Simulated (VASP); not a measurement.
Set up this calculation in VASP 6.6.1, as the native input.

* Task: relaxation of cell and atoms
* Functional: LDA
* Potentials or basis: VASP PAW LDA potentials, release 64 (Ga_d, P)
* Cutoff: 500 eV
* k mesh: 8 × 8 × 8
* Occupations: gaussian, width 0.01 eV
* Spin: no spin polarisation
* Target pressure: 5 GPa
* Dipole correction: no
* Further INCAR settings: ALGO = Normal; EDIFF = 1e-07; IBRION = 2; EDIFFG = -0.01; NSW = 100; ISIF = 3

The structure of GaP lies in POSCAR:

```
GaP
1.0
    0.0000000000      2.7252500000      2.7252500000
    2.7252500000      0.0000000000      2.7252500000
    2.7252500000      2.7252500000      0.0000000000
Ga P
1 1
Direct
    0.0000000000      0.0000000000      0.0000000000
    0.2500000000      0.2500000000      0.2500000000
```

One way to write it, as run:

INCAR

```
SYSTEM = GaP
PREC = Accurate
ENCUT = 500
EDIFF = 1E-7
ISMEAR = 0
SIGMA = 0.01
LREAL = .False.
LASPH = .True.
NELM = 120
ALGO = Normal
ISIF = 3
LWAVE = .False.
LCHARG = .False.
IBRION = 2
NSW = 100
EDIFFG = -0.01
PSTRESS = 50.0
GGA_COMPAT = .False.
NELMIN = 4
```

KPOINTS

```
Automatic mesh
0
Gamma
  8 8 8
  0 0 0
```

Potentials or basis: VASP PAW LDA potentials, release 64 (Ga_d, P).

Launch:

```sh
$ cat potpaw_LDA.64/Ga_d/POTCAR potpaw_LDA.64/P/POTCAR > POTCAR
$ mpirun -np 1 vasp_std > vasp.out
```

It gave:

| Quantity | Value |
| --- | --- |
| Relaxed volume | 18.67 Å³/atom |
| Relaxed cell | a = 3.752 Å, b = 3.752 Å, c = 3.752 Å, α = 60.00°, β = 60.00°, γ = 60.00° |
| Space group after relaxing (to 0.1 Å) | F-43m (No. 216) |
| Energy change on relaxing (the run minimises the enthalpy) | +8.5 meV/atom |
| Ionic steps | 3 |
| Pressure after relaxing | 4.9 GPa |
| Band gap on the k mesh | 1.32 eV (least direct gap 2.32 eV) |

Caveat: the cell is relaxed towards a set pressure, so the run minimises the enthalpy, not the energy.

Wall time 27 s on 1 thread of Intel Xeon 8481C (shared host), peak memory 0.15 GiB.
